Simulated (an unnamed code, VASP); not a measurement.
# CdS: VASP beside the unnamed code

File POSCAR:

```
CdS
1.0
    4.2611695877      0.0000000000      0.0000000000
   -2.1305847939      3.6902811128      0.0000000000
    0.0000000000      0.0000000000      5.8041729400
Cd S
1 1
Direct
    0.0000000000      0.0000000000      0.4426919200
    0.6666666667      0.3333333333      0.4343080800
```

The input INCAR.step1:

```
SYSTEM = CdS
ALGO     = Normal         ! electronic algorithm
EDIFF    = 1E-5           ! SCF threshold, eV
ENCUT    = 520            ! plane-wave cutoff, eV
GGA      = PE             ! functional
ISIF     = 2              ! what is computed and relaxed
ISMEAR   = -1             ! smearing method
LASPH    = .TRUE.         ! aspherical terms in the spheres
LREAL    = .FALSE.        ! projectors in reciprocal space
LWAVE    = .TRUE.         ! write WAVECAR
NBANDS   = 16             ! bands
NELM     = 80             ! most SCF steps
PREC     = Accurate       ! precision mode
SIGMA    = 0.05           ! smearing width, eV
```

The input INCAR.step2:

```
SYSTEM = CdS
AEXX     = 0.25           ! exact-exchange fraction
ALGO     = Normal         ! electronic algorithm
EDIFF    = 1E-6           ! SCF threshold, eV
ENCUT    = 520            ! plane-wave cutoff, eV
GGA      = PE             ! functional
HFSCREEN = 0.4            ! screening, 1/A
ISIF     = 2              ! what is computed and relaxed
ISMEAR   = -1             ! smearing method
ISTART   = 1            
LASPH    = .TRUE.         ! aspherical terms in the spheres
LCHARG   = .TRUE.         ! write CHGCAR
LELF     = .TRUE.         ! ELF
LHFCALC  = .TRUE.         ! exact exchange
LREAL    = .FALSE.        ! projectors in reciprocal space
LVHAR    = .TRUE.       
LWAVE    = .FALSE.        ! write WAVECAR
NBANDS   = 16             ! bands
NELM     = 80             ! most SCF steps
PREC     = Accurate       ! precision mode
PRECFOCK = Normal       
SIGMA    = 0.05           ! smearing width, eV
```

The input KPOINTS:

```
k-points
0
G
  4 4 3
  0 0 0
```

Contents of input.yaml:

```yaml
crystal:
  lattice:
    - [4.2611695877, 0.0, 0.0]
    - [-2.1305847939, 3.6902811128, 0.0]
    - [0.0, 0.0, 5.80417294]
  atoms:
    - { symbol: Cd, position: [0.0, 0.0, 0.44269192] }
    - { symbol: S, position: [0.6666666667, 0.3333333333, 0.43430808] }
hamiltonian:
  xc: { exchange: pbe, correlation: pbe, exx: { coeff: 0.25, omega: 0.4 } }
  pseudopotentials: { kind: paw }
kpoints:
  mp_grid: { grid: [4, 4, 3] }
scf:
  occupations: { method: fermi_dirac, width: 0.05 }
output:
  forces: true
  stress: true
  eigenvalues: true
```

Alike in both runs: task single point; functional PBE-based screened hybrid with a share of 0.25 of exact exchange and HFSCREEN = 0.4; k mesh 4 × 4 × 3; occupations fermi-dirac, width 0.05 eV; no spin polarisation.

|  | VASP | unnamed code |
| --- | --- | --- |
| version | VASP 6.6.1 | unnamed code |
| potentials or method | VASP PAW PBE potentials, release 64 (Cd, S) | unnamed-code PAW |
| plane-wave cutoff (eV) | 520 | 420 |
| valence electrons in the cell | 18 | 26 |

```tsv
	VASP	unnamed code	unnamed code less VASP
gap on the k mesh at the Fermi level (eV)	2.12	2.11	-0.003
least direct gap on the mesh (eV)	2.12	2.12	-0.003
pressure (GPa)	-0.4	-0.6	-0.17
traceless stress, the component that is largest in VASP (GPa)	0.42	0.59	+0.167
rms of the force components (eV/Å)	0.007	0.008	+0.0016
```

VASP's potentials were made for PBE, not for PBE-based screened hybrid. Atom by atom the forces differ by 0.002 eV/Å (rms over components). With one functional, cell and mesh, what is left measures potentials, basis and numerics. VASP's potentials hold 18 valence electrons a cell and the unnamed code's 26, so a difference there can come from the potentials and not from the codes.

The k mesh is coarse, so the values compare programs but aren't converged. Noted on the unnamed code's run: odd divisions of the mesh miss points on the zone boundary, where band edges often lie, so the gap on the mesh can be too wide.

Time and hardware:

|  | VASP | unnamed code |
| --- | --- | --- |
| wall time | not given | 33 s |
| run on | 1 core | 2 threads |
| processor | Intel Xeon Platinum 8259CL (Skylake/Cascade Lake) | Intel Xeon at 2.7 GHz |
| launch command | `mpirun -np 1 vasp_std > vasp.out` | `dft run input.yaml --threads 2 --pin off --max-ram 5632MiB --backend cpu --events-out ev --progress --plain --runs-dir out` |

Each run was timed once on a shared host, so it is rough. A time includes anything else that the run computed. The unnamed code was a development build. These times show the scale of the cost.
